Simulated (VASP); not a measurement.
Set up this calculation in VASP 6.6.1, as the native input.

```yaml
Task: single point
Functional: PBE
Potentials_or_basis: VASP PAW PBE potentials, release 64 (Mg, Ga_d, C, N)
Cutoff: 520 eV
k_mesh: 4 × 4 × 4
Occupations: gaussian, width 0.1 eV
Spin: no spin polarisation
Dipole_correction: no
Further_INCAR_settings: ALGO = Normal; EDIFF = 1e-06; NBANDS = 48
```

The structure of MgGaC6N6 lies in POSCAR:

```
MgGaC6N6
1.0
    0.0000000000      5.4700101925      5.4700101925
    5.4700101925      0.0000000000      5.4700101925
    5.4700101925      5.4700101925      0.0000000000
Mg Ga C N
1 1 6 6
Direct
    0.0000000000      0.0000000000      0.0000000000
    0.5000000000      0.5000000000      0.5000000000
    0.7920688755      0.2079311245      0.2079311245
    0.2079311245      0.7920688755      0.2079311245
    0.2079311245      0.2079311245      0.7920688755
    0.2079311245      0.7920688755      0.7920688755
    0.7920688755      0.2079311245      0.7920688755
    0.7920688755      0.7920688755      0.2079311245
    0.6855576630      0.3144423370      0.3144423370
    0.3144423370      0.6855576630      0.3144423370
    0.3144423370      0.3144423370      0.6855576630
    0.3144423370      0.6855576630      0.6855576630
    0.6855576630      0.3144423370      0.6855576630
    0.6855576630      0.6855576630      0.3144423370
```

One way to write it, as run:

INCAR

```
SYSTEM = MgGaC6N6
ALGO = Normal
EDIFF = 1E-6
ENCUT = 520
GGA = PE
ISIF = 2
ISMEAR = 0
LASPH = .True.
LCHARG = .True.
LELF = .True.
LREAL = .False.
LVHAR = .True.
LWAVE = .False.
NBANDS = 48
NELM = 100
PREC = Accurate
SIGMA = 0.1
```

KPOINTS

```
k-points
0
Gamma
  4 4 4
  0 0 0
```

Potentials or basis: VASP PAW PBE potentials, release 64 (Mg, Ga_d, C, N).

Launch:

```console
$ cat potpaw_PBE.64/Mg/POTCAR potpaw_PBE.64/Ga_d/POTCAR potpaw_PBE.64/C/POTCAR potpaw_PBE.64/N/POTCAR > POTCAR
$ mpirun -np 1 vasp_std > vasp.out
```

It gave:

```
Pressure               : 0.5 GPa
Largest force          : 0.395 eV/Å
Band gap on the k mesh : zero (an odd number of electrons rules out a gap without spin polarisation)
```

Caveat: an odd number of electrons without spin polarisation forces a metal; a magnetic or distorted state may lie lower.

Wall time 6.5 min on 1 thread of Intel Xeon 8259CL, with other jobs on the host, peak memory 0.56 GiB.
